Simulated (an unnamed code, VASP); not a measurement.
# ZrS2: VASP beside the unnamed code

```xyz
9
Lattice="0.0000 6.3193 0.0000 -5.4727 -3.1596 0.0000 0.0000 0.0000 21.1000" Properties=species:S:1:pos:R:3 pbc="T T T"
S    -3.6484    2.1064    7.4721
S    -5.4761   -1.0492    7.4721
S    -1.8296    5.2651    7.4721
S    -1.8252    1.0509   10.3905
S    -3.6554    4.2139   10.3907
S    -5.4736    1.0576   10.3905
Zr   -3.6514    0.0010    8.9327
Zr   -0.0029    0.0010    8.9253
Zr   -1.8272    3.1607    8.9266
```

Alike in both runs: task single point; functional PBE; dispersion D3(BJ); k mesh 6 × 6 × 1; occupations gaussian, width 0.04 eV; no spin polarisation.

|  | VASP | unnamed code |
| --- | --- | --- |
| version | VASP 6.6.1 | unnamed code |
| potentials or method | VASP PAW PBE potentials, release 64 (S, Zr_sv) | scalar-relativistic, plane waves, PAW |
| plane-wave cutoff (eV) | 400 | 420 |
| valence electrons in the cell | 72 | 72 |

|  | VASP | unnamed code | unnamed code less VASP |
| --- | --- | --- | --- |
| gap on the k mesh at the Fermi level (eV) | 1.10 | 1.10 | +0.003 |
| least direct gap on the mesh (eV) | 1.62 | 1.62 | -0.003 |
| rms of the force components (eV/Å) | 0.024 | 0.024 | -0.0001 |

The unnamed code's warnings: near symmetry operation missed by atoms.

Time and hardware:

|  | VASP | unnamed code |
| --- | --- | --- |
| wall time | not given | 21 s |
| run on | 1 core | 4 threads |
| processor | Intel Xeon 8259CL | Intel Xeon Platinum 8259CL (Skylake/Cascade Lake) |
| launch command | `mpirun -np 1 vasp_std > vasp.out` | `dft run input.yaml --threads 4 --pin off --max-ram 10240MiB --backend cpu --events-out ev --progress --plain --runs-dir out` |

Each time is that of a single run on a host shared with other jobs, which can slow it. A run may also have computed things that aren't shown. The unnamed code was a development build. These times show the scale of the cost.
